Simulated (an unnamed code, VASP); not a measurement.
**One calculation of Au, two programs**

File INCAR:

```
SYSTEM = Au
PREC     = Accurate       ! precision mode
ENCUT    = 600            ! plane-wave cutoff, eV
EDIFF    = 1E-6           ! SCF threshold, eV
ISMEAR   = -1             ! smearing method
SIGMA    = 0.1            ! smearing width, eV
LREAL    = .FALSE.        ! projectors in reciprocal space
LASPH    = .TRUE.         ! aspherical terms in the spheres
NELM     = 100            ! most SCF steps
ALGO     = Normal         ! electronic algorithm
ISIF     = 3              ! what is computed and relaxed
LWAVE    = .FALSE.        ! write WAVECAR
LCHARG   = .FALSE.        ! write CHGCAR
GGA      = RE             ! functional
IBRION   = 2              ! ionic algorithm
NSW      = 80             ! ionic steps
EDIFFG   = -0.01          ! ionic threshold
```

Contents of KPOINTS:

```
regular mesh
0
G
  10 10 10
  0 0 0
```

Contents of POSCAR:

```
Au
1.0
    0.0000000000      2.8394269867      2.8394269867
    2.8394269867      0.0000000000      2.8394269867
    2.8394269867      2.8394269867      0.0000000000
Au
2
Direct
    0.1250000000      0.1250000000      0.1250000000
    0.8750000000      0.8750000000      0.8750000000
```

Input for the unnamed code:

```yaml
crystal:
  lattice:
    - [0.0, 2.8394269867, 2.8394269867]
    - [2.8394269867, 0.0, 2.8394269867]
    - [2.8394269867, 2.8394269867, 0.0]
  atoms:
    - { symbol: Au, position: [0.125, 0.125, 0.125] }
    - { symbol: Au, position: [0.875, 0.875, 0.875] }
hamiltonian:
  xc: revpbe
  pseudopotentials:
    kind: paw
    paw:
      Au: "pseudopotentials/Au.paw"
basis:
  ecutwfc: 420
  fft_grid_basis: typed
kpoints:
  mp_grid: { grid: [10, 10, 10], shift: [0, 0, 0] }
magnetization:
  spin_polarized: false
scf:
  occupations: { method: fermi_dirac, width: 0.1 }
relax:
  max_steps: 60
  f_tol: 0.01
  cell: {}
```

Alike in both runs: task relaxation of cell and atoms; functional revPBE; k mesh 10 × 10 × 10; occupations fermi-dirac, width 0.1 eV; no spin polarisation.

|  | VASP | unnamed code |
| --- | --- | --- |
| version | VASP 6.6.1 | unnamed code |
| potentials or method | VASP PAW PBE potentials, release 64 (Au), cutoff 600 eV | plane waves (420 eV) with PAW, scalar-relativistic |
| valence electrons in the cell | 22 | 38 |

The unnamed code gave:

| Quantity | Value |
| --- | --- |
| relaxed volume (Å³/atom) | 30.26 |
| relaxed cell length with the largest relative difference (Å) | 4.407 |

Question: What did VASP give for the same quantities?

Answer: Relaxed volume (Å³/atom): 30.21; relaxed cell length with the largest relative difference (Å): 4.404.

VASP's potentials were made for PBE, not for revPBE. VASP's potentials hold 22 valence electrons a cell and the unnamed code's 38, so a difference there can come from the potentials and not from the codes.

Spin-orbit coupling is off throughout. Noted on VASP's run: the volume moved by over 15 %.
